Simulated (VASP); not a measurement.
A run of VASP 6.6.1 is set up as follows.

File POSCAR:

```
Au
1.0
    1.3922358705     -2.5213891550      0.0000000000
    1.3922358705      2.5213891550      0.0000000000
    0.0000000000      0.0000000000      4.8270375896
Au
2
Direct
    0.3346720300      0.6653279700      0.2500000000
    0.6653279700      0.3346720300      0.7500000000
```

File INCAR.step1:

```
SYSTEM = Au
PREC = Accurate
ENCUT = 520
EDIFF = 1E-5
ISMEAR = -1
SIGMA = 0.05
LREAL = .False.
LASPH = .True.
NELM = 80
ALGO = Normal
ISIF = 2
LWAVE = .True.
LCHARG = .False.
GGA = PE
NBANDS = 18
```

Contents of INCAR.step2:

```
SYSTEM = Au
PREC = Accurate
ENCUT = 520
EDIFF = 1E-6
ISMEAR = -1
SIGMA = 0.05
LREAL = .False.
LASPH = .True.
NELM = 80
ALGO = Normal
ISIF = 2
LWAVE = .False.
LCHARG = .False.
GGA = PE
LHFCALC = .True.
AEXX = 0.25
PRECFOCK = Normal
ISTART = 1
NBANDS = 18
```

File KPOINTS:

```
regular mesh
0
Gamma
  6 6 4
  0 0 0
```

Potentials or basis: VASP PAW PBE potentials, release 64 (Au).

Command:

```bash
$ cat potpaw_PBE.64/Au/POTCAR > POTCAR
$ cp INCAR.step1 INCAR
$ mpirun -np 1 vasp_std > vasp.out
$ cp INCAR.step2 INCAR
$ mpirun -np 1 vasp_std > vasp.out
```

Task: Estimate the pressure.

Result: 7.0 GPa.

Task: What does it give for the band gap on the k mesh?

Result: Zero (bands 11 and 12 overlap by 9.29 eV).

Task: Estimate the largest force.

Result: 0.027 eV/Å.

Forces in eV/Å, atoms in the order of the input:
```
Au   0.000 -0.027  0.000
Au   0.000  0.027  0.000
```

Caveat: the k points lie up to 0.43 Å⁻¹ apart, too coarse for converged energies and pressures of a metal; the PAW data sets were made with another functional, which shifts forces and pressure a little; spin-orbit coupling is left out, which moves the levels of the heavy elements.

Timing: the PBE0 single point behind this (2 atoms in its input) took 3 h of wall time on one MPI rank of virtual AMD Turin. The host was shared, so the time is rough.
